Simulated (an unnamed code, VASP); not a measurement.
## Two plane-wave programs on BP4

INCAR

```
SYSTEM = BP4
  PREC = Accurate
  ENCUT = 600
  EDIFF = 1E-6
  ISMEAR = 0
  SIGMA = 0.1
  LREAL = .FALSE.
  LASPH = .TRUE.
  NELM = 100
  ALGO = Normal
  ISIF = 3
  LWAVE = .FALSE.
  LCHARG = .FALSE.
  GGA = PE
  IBRION = 2
  NSW = 90
  EDIFFG = -0.04
```

Contents of KPOINTS:

```
Automatic mesh
0
G
  6 6 6
  0 0 0
```

The input POSCAR:

```
BP4
1.0
   -2.0903390300      2.0903390300      5.3902936000
    2.0903390300     -2.0903390300      5.3902936000
    2.0903390300      2.0903390300     -5.3902936000
B P
1 4
Direct
    0.0000000000      0.0000000000      0.0000000000
    0.3860407800      0.3860407800      0.0000000000
    0.6139592200      0.6139592200      0.0000000000
    0.7500000000      0.2500000000      0.5000000000
    0.2500000000      0.7500000000      0.5000000000
```

Input for the unnamed code:

```yaml
crystal:
  lattice:
    - [-2.09033903, 2.09033903, 5.3902936]
    - [2.09033903, -2.09033903, 5.3902936]
    - [2.09033903, 2.09033903, -5.3902936]
  atoms:
    - { symbol: B, position: [0.0, 0.0, 0.0] }
    - { symbol: P, position: [0.38604078, 0.38604078, 0.0] }
    - { symbol: P, position: [0.61395922, 0.61395922, 0.0] }
    - { symbol: P, position: [0.75, 0.25, 0.5] }
    - { symbol: P, position: [0.25, 0.75, 0.5] }
basis:
  ecutwfc: 420
kpoints:
  mp_grid: { grid: [6, 6, 6] }
hamiltonian:
  xc: pbe
scf:
  occupations: { method: gaussian, width: 0.1 }
  lower_state_search: "off"
output:
  forces: true
  stress: true
  eigenvalues: true
relax:
  adjacent_minimum: "off"
  f_tol: 0.04
  max_steps: 70
  cell: { stress_tol: 0.4 }
```

Change from the starting cell: species swapped into the RbIn4 type (I4/mmm, No. 139).

Alike in both runs: task relaxation of cell and atoms; functional PBE; k mesh 6 × 6 × 6; occupations gaussian, width 0.1 eV; no spin polarisation.

|  | VASP | unnamed code |
| --- | --- | --- |
| version | VASP 6.6.1 | unnamed code |
| potentials or method | VASP PAW PBE potentials, release 64 (B, P), cutoff 600 eV | scalar-relativistic, plane waves, PAW |
| valence electrons in the cell | 23 | 23 |

|  | VASP | unnamed code | unnamed code less VASP |
| --- | --- | --- | --- |
| gap on the k mesh at the Fermi level, each at its own relaxed structure (eV) | none | none | - |
| relaxed volume (Å³/atom) | 15.73 | 15.77 | +0.033 |
| relaxed cell length with the largest relative difference (Å) | 4.767 | 4.770 | +0.0035 |

A gap of «none» marks a metal or a gap that the smearing closes.

Noted on VASP's run: the volume moved by over 15 %.

Cost of the runs:

- unnamed code: 72 s of wall time on 1 thread of an Arm Neoverse V2, started by `dft run input.yaml --threads 1 --pin off --max-ram 2560MiB --backend cpu --events-out ev --progress --plain --runs-dir out`.

Each run was timed once on a host shared with other jobs, which can slow it. The unnamed code's time covers its whole relaxation, of 21 steps. The unnamed code was a development build.
